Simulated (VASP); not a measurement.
# RaF2 (P1) in VASP: single point with PBE

Aim: the single point of RaF2 with PBE.

Program: VASP 6.6.1. These are calculated values, not measurements. Logs are shortened: lines on timing, memory, paths and dates and some standing lists are left out, and cuts for length are marked.

### Step 1. The cell of the first run

The typed cell holds 3 atoms: a = 4.503 Å, b = 4.503 Å, c = 4.503 Å, α = 60.00°, β = 60.00°, γ = 60.00°.

### Step 2. Single point, PBE

Input file INCAR:

```
SYSTEM = RaF2
PREC = Accurate
ENCUT = 520
EDIFF = 1E-6
ISMEAR = 0
SIGMA = 0.01
LREAL = .False.
LASPH = .True.
NELM = 100
ALGO = Normal
ISIF = 2
LWAVE = .False.
LCHARG = .False.
GGA = PE
NBANDS = 19
```

Input file KPOINTS:

```
regular mesh
0
Gamma
  4 4 4
  0 0 0
```

Input file POSCAR:

```
RaF2
1.0
    0.0000000000      3.1840000000      3.1840000000
    3.1840000000      0.0000000000      3.1840000000
    3.1840000000      3.1840000000      0.0000000000
Ra F
1 2
Direct
    0.9999300000      0.9982100000      0.0075300000
    0.2593000000      0.2508400000      0.2482200000
    0.7507500000      0.7482400000      0.7475200000
```

Potentials or basis: VASP PAW PBE potentials, release 64 (Ra_sv, F).

The run is started by

```
cat potpaw_PBE.64/Ra_sv/POTCAR potpaw_PBE.64/F/POTCAR > POTCAR
mpirun -np 1 vasp_std > vasp.out
```

OUTCAR:

```text
SYSTEM = RaF2
   PREC = Accurate
   ENCUT = 520
   EDIFF = 1E-6
   ISMEAR = 0
   LREAL = .False.
   LASPH = .True.
   NELM = 100
   ISIF = 2
   GGA = PE

 ion  position               nearest neighbor table
   1  1.000  0.998  0.008-   3 2.72   2 2.72   2 2.75   3 2.76   3 2.76   2 2.77   3 2.79   2 2.79

   2  0.259  0.251  0.248-   1 2.72   1 2.75   1 2.77   1 2.79
   3  0.751  0.748  0.748-   1 2.72   1 2.76   1 2.76   1 2.79

  LATTYP: Found a face centered cubic cell.
 ALAT       =     6.3680000000

  Lattice vectors:

 A1 = (   0.0000000000,   3.1840000000,   3.1840000000)
 A2 = (   3.1840000000,   0.0000000000,   3.1840000000)
 A3 = (   3.1840000000,   3.1840000000,   0.0000000000)

Analysis of symmetry for initial positions (statically):
=====================================================================
 Subroutine PRICEL returns:
 Original cell was already a primitive cell.

 Routine SETGRP: Setting up the symmetry group for a
 face centered cubic supercell.

 Subroutine GETGRP returns: Found  1 space group operations
 (whereof  1 operations were pure point group operations)
 out of a pool of 48 trial point group operations.

The static configuration has the point symmetry C_1 .

Analysis of symmetry for dynamics (positions and initial velocities):
=====================================================================
 Subroutine PRICEL returns:
 Original cell was already a primitive cell.

 Routine SETGRP: Setting up the symmetry group for a
 face centered cubic supercell.

 Subroutine GETGRP returns: Found  1 space group operations
 (whereof  1 operations were pure point group operations)
 out of a pool of 48 trial point group operations.

The dynamic configuration has the point symmetry C_1 .

 Subroutine INISYM returns: Found  1 space group operations
 (whereof  1 operations are pure point group operations),
 and found     1 'primitive' translations

----------------------------------------------------------------------------------------

                                     Primitive cell

  volume of cell :      64.5579

  direct lattice vectors                    reciprocal lattice vectors
     0.000000000  3.184000000  3.184000000    -0.157035176  0.157035176  0.157035176
     3.184000000  0.000000000  3.184000000     0.157035176 -0.157035176  0.157035176
     3.184000000  3.184000000  0.000000000     0.157035176  0.157035176 -0.157035176

  length of vectors
     4.502855983  4.502855983  4.502855983     0.271992903  0.271992903  0.271992903

  position of ions in fractional coordinates (direct lattice)
     0.999930000  0.998210000  0.007530000
     0.259300000  0.250840000  0.248220000
     0.750750000  0.748240000  0.747520000

  ion indices of the primitive-cell ions
   primitive index   ion index
                 1           1
                 2           2
                 3           3

----------------------------------------------------------------------------------------

 KPOINTS: regular mesh

Automatic generation of k-mesh.
 Grid dimensions read from file:
 generate k-points for:    4    4    4

 Generating k-lattice:

  Cartesian coordinates                     Fractional coordinates (reciprocal lattice)
    -0.039258794  0.039258794  0.039258794     0.250000000  0.000000000  0.000000000
     0.039258794 -0.039258794  0.039258794     0.000000000  0.250000000  0.000000000
     0.039258794  0.039258794 -0.039258794     0.000000000  0.000000000  0.250000000

  Length of vectors
     0.067998226  0.067998226  0.067998226

  Shift w.r.t. Gamma in fractional coordinates (k-lattice)
     0.000000000  0.000000000  0.000000000

 Subroutine IBZKPT returns following result:
 ===========================================

 Found     36 irreducible k-points:

 Following reciprocal coordinates:
            Coordinates               Weight
  0.000000  0.000000  0.000000      1.000000
  0.250000  0.000000  0.000000      2.000000
  0.000000  0.250000  0.000000      2.000000
  0.000000  0.000000  0.250000      2.000000
  0.250000  0.250000  0.250000      2.000000
  0.500000  0.000000  0.000000      1.000000
[... 16 lines left out ...]
  0.250000  0.500000  0.500000      2.000000
  0.500000  0.000000  0.250000      2.000000
 [... further k-points ...]
   k-points           NKPTS =     36   k-points in BZ     NKDIM =     36   number of bands    NBANDS=     19
   number of dos      NEDOS =    301   number of ions     NIONS =      3
   total plane-waves  NPLWV =  46656
   dimension x,y,z NGX =    36 NGY =   36 NGZ =   36
   dimension x,y,z NGXF=    72 NGYF=   72 NGZF=   72
   ions per type =               1   2
   NGX,Y,Z   is equivalent  to a cutoff of  13.29, 13.29, 13.29 a.u.
   NGXF,Y,Z  is equivalent  to a cutoff of  26.58, 26.58, 26.58 a.u.
 SYSTEM =  RaF2
   PREC   = accura    normal or accurate (medium, high low for compatibility)
   ISTART =      0    job   : 0-new  1-cont  2-samecut
   ICHARG =      2    charge: 1-file 2-atom 10-const
   ISPIN  =      1    spin polarized calculation?
   LNONCOLLINEAR =      F non collinear calculations
   LSORBIT =      F    spin-orbit coupling
   LASPH  =      T    aspherical Exc in radial PAW
   ENCUT  =  520.0 eV  38.22 Ry    6.18 a.u.   8.37  8.37  8.37*2*pi/ulx,y,z
   NELM   =    100;   NELMIN=  2; NELMDL= -5     # of ELM steps
   EDIFF  = 0.1E-05   stopping-criterion for ELM
   LREAL  =      F    real-space projection
   EDIFFG = 0.1E-04   stopping-criterion for IOM
   NSW    =      0    number of steps for IOM
   IBRION =     -1    ionic relax: 0-MD 1-quasi-New 2-CG
   NFREE  =      0    steps in history (QN), initial steepest desc. (CG)
   ISIF   =      2    stress and relaxation
   ISYM   =      2    0-nonsym 1-usesym 2-fastsym
   POTIM  = 0.5000    time-step for ionic-motion
   TEBEG  =    0.0;   TEEND  =   0.0 temperature during run
   PSTRESS=    0.0 pullay stress
   NELECT =      24.0000    total number of electrons
   NUPDOWN=      -1.0000    fix difference up-down
   EMIN   =  10.00;   EMAX   =-10.00  energy-range for DOS
   EFERMI =   0.00;   METHOD = LEGACY
   ISMEAR =     0;   SIGMA  =   0.01  broadening in eV -4-tet -1-fermi 0-gaus
   EFERMI_NEDOS =   21; number of points for ismear=-14 and -15
   IALGO  =     38    algorithm
   IMIX   =      4    mixing-type and parameters
     AMIX     =   0.40;   BMIX     =  1.00
     AMIX_MAG =   1.60;   BMIX_MAG =  1.00
  volume/ion in A,a.u.               =      21.52       145.22
  Fermi-wavevector in a.u.,A,eV,Ry     =   1.177142  2.224476 18.853093  1.385663
  Thomas-Fermi vector in A             =   2.313494
   LORBIT       =      0    0 simple, 1 ext, 2 COOP (PROOUT), +10 PAW based schemes
   GGA     = PE    functional components
   LHFCALC =     F    Hartree Fock is set to
   AEXX    =    0.0000 exact exchange contribution
   IVDW    =     0    specifies the selected vdW correction
   LEPSILON=     F    determine dielectric tensor
   LRPA    =     F    only Hartree local field effects (RPA)
 non-spin polarized calculation
 Gauss-broadening in eV      SIGMA  =   0.01
  energy-cutoff  :      520.00
  volume of cell :       64.56
 maximum number of plane-waves:      1807
 NGX is ok and might be reduce to    36
   NGX = 17   NGY = 17   NGZ = 17

 number of electron      24.0000002 magnetization

 Free energy of the ion-electron system (eV)
  ---------------------------------------------------
  ext. energy  EPLUGINS =         0.00000000
  ---------------------------------------------------
  free energy    TOTEN  =       -16.31907957 eV

  energy without entropy =      -16.31907957  energy(sigma->0) =      -16.31907957

 E-fermi :  -0.8649     XC(G=0):  -8.7637

 val. band max:       -0.9774291654   @ k =  -0.2500   0.2500   0.0000
 cond. band min:       5.0713889081   @ k =   0.0000   0.0000   0.0000
 fundamental gap:      6.0488180735
 Fermi energy:        -0.8648813103

 k-point     1 :       0.0000    0.0000    0.0000
  band No.  band energies     occupation
      1     -25.7869      2.00000
      2     -20.0462      2.00000
      3     -19.9870      2.00000
      4      -7.3547      2.00000
      5      -7.3480      2.00000
      6      -7.3333      2.00000
[... 11 lines left out ...]
     18      10.9844      0.00000
     19      11.9771      0.00000

 k-point     2 :       0.2500    0.0000    0.0000
  band No.  band energies     occupation
      1     -25.7337      2.00000
      2     -20.1168      2.00000
      3     -20.0276      2.00000
      4      -7.5215      2.00000
      5      -7.4634      2.00000
      6      -7.4468      2.00000
[... 11 lines left out ...]
     18      11.0821      0.00000
     19      11.2011      0.00000

 k-point     3 :       0.0000    0.2500    0.0000
  band No.  band energies     occupation
      1     -25.7344      2.00000
      2     -20.1138      2.00000
      3     -20.0281      2.00000
      4      -7.5255      2.00000
      5      -7.4662      2.00000
      6      -7.4463      2.00000
[... 11 lines left out ...]
     18      11.1090      0.00000
     19      11.1898      0.00000

 k-point     4 :       0.0000    0.0000    0.2500
  band No.  band energies     occupation
      1     -25.7346      2.00000
      2     -20.1130      2.00000
      3     -20.0282      2.00000
      4      -7.5223      2.00000
      5      -7.4705      2.00000
      6      -7.4470      2.00000
[... 407 lines left out ...]
     18      11.5969      0.00000
     19      12.2050      0.00000

 k-point    23 :       0.2500    0.5000    0.5000
  band No.  band energies     occupation
      1     -25.6649      2.00000
      2     -20.1779      2.00000
      3     -20.1041      2.00000
      4      -7.7810      2.00000
      5      -7.7249      2.00000
      6      -7.4273      2.00000
[... 11 lines left out ...]
     18      11.5987      0.00000
     19      12.1505      0.00000

 k-point    24 :       0.5000    0.0000    0.2500
  band No.  band energies     occupation
      1     -25.6624      2.00000
      2     -20.1879      2.00000
      3     -20.1026      2.00000
      4      -7.7658      2.00000
      5      -7.7219      2.00000
      6      -7.4220      2.00000
[... 11 lines left out ...]
     18      11.5230      0.00000
     19      12.2001      0.00000

 [... further k-points ...]

------------------------ aborting loop because EDIFF is reached ----------------------------------------

  FORCE on cell =-STRESS in cart. coord.  units (eV):
  Direction    XX          YY          ZZ          XY          YZ          ZX
  --------------------------------------------------------------------------------------
  -------------------------------------------------------------------------------------
  Total        0.7433224      0.7464765      0.7459409     -0.0940243     -0.0310808     -0.0899623
  in kB       18.4475474     18.5258252     18.5125326     -2.3334670     -0.7713542     -2.2326580
  external PRESSURE =      18.4953017 kB  Pullay stress =       0.0000000 kB

 VOLUME and BASIS-vectors are now :
 -----------------------------------------------------------------------------
  energy-cutoff  :      520.00
  volume of cell :       64.56
      direct lattice vectors                 reciprocal lattice vectors
     0.000000000  3.184000000  3.184000000    -0.157035176  0.157035176  0.157035176
     3.184000000  0.000000000  3.184000000     0.157035176 -0.157035176  0.157035176
     3.184000000  3.184000000  0.000000000     0.157035176  0.157035176 -0.157035176

 POSITION                                       TOTAL-FORCE (eV/Angst)
 -----------------------------------------------------------------------------------
      3.20228      3.20775      6.36208        -0.092841     -0.046031      0.076800
      1.58901      1.61594      1.62429         0.027042     -0.034881     -0.101900
      4.76250      4.77049      4.77278         0.065799      0.080913      0.025099
 -----------------------------------------------------------------------------------
    total drift:                                0.000098      0.000184      0.000180

  FREE ENERGIE OF THE ION-ELECTRON SYSTEM (eV)
  ---------------------------------------------------
  free  energy   TOTEN  =       -16.3190795718 eV

  energy  without entropy=      -16.3190795718  energy(sigma->0) =      -16.31907957
```

Wall time 39 s (1 thread of AMD EPYC 9R45 (Zen 5), shared host); peak memory 0.21 GiB.

What came out:

```yaml
Free_energy: -16.3191 eV
Pressure: 1.8 GPa
Largest_force: 0.129 eV/Å
Band_gap_on_the_k_mesh: 6.05 eV (least direct gap 6.19 eV)
```

Forces in eV/Å, atoms in the order of the input:
```
Ra  -0.093 -0.046  0.077
F    0.027 -0.035 -0.102
F    0.066  0.081  0.025
```

Caveat: the k points lie up to 0.43 Å⁻¹ apart; spin-orbit coupling is left out, which moves the levels of the heavy elements.
